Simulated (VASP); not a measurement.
Wanted: the native input for a VASP 6.6.1 run.

```
Task                   : single point
Functional             : PBEsol
Potentials or basis    : VASP PAW PBE potentials, release 64 (K_sv)
Cutoff                 : 500 eV
k mesh                 : 12 × 12 × 12
Occupations            : fermi-dirac, width 0.08 eV
Spin                   : no spin polarisation
Dipole correction      : no
Further INCAR settings : ALGO = Normal; EDIFF = 1e-06; NBANDS = 10
```

The structure of K lies in POSCAR:

```
K
1.0
    0.0000000000      2.8995361584      2.8995361584
    2.8995361584      0.0000000000      2.8995361584
    2.8995361584      2.8995361584      0.0000000000
K
1
Direct
    0.0000000000      0.0000000000      0.0000000000
```

This isn't the form of K at room conditions, which is bcc.

One way to write it, as run:

INCAR

```
ALGO     = Normal         # electronic algorithm
EDIFF    = 1E-6           # SCF threshold, eV
ENCUT    = 500            # plane-wave cutoff, eV
GGA      = PS             # functional
GGA_COMPAT= False        
ISIF     = 2              # what is computed and relaxed
ISMEAR   = -1             # smearing method
LASPH    = True           # aspherical terms in the spheres
LCHARG   = False          # write CHGCAR
LREAL    = False          # projectors in reciprocal space
LWAVE    = False          # write WAVECAR
NBANDS   = 10             # bands
NELM     = 120            # most SCF steps
PREC     = Accurate       # precision mode
SIGMA    = 0.08           # smearing width, eV
```

KPOINTS

```
k-points
0
Gamma
  12 12 12
```

Potentials or basis: VASP PAW PBE potentials, release 64 (K_sv).

Command:

```sh
$ cat potpaw_PBE.64/K_sv/POTCAR > POTCAR
$ mpirun -np 1 vasp_std > vasp.out
```

It gave:

- Pressure: 2.8 GPa
- Band gap on the k mesh: zero (an odd number of electrons rules out a gap without spin polarisation)

Caveat: the PAW data sets were made with another functional, which shifts forces and pressure a little.

It took 35 s on 1 thread of Intel Xeon 8481C, with other jobs on the host, peak memory 0.18 GiB.
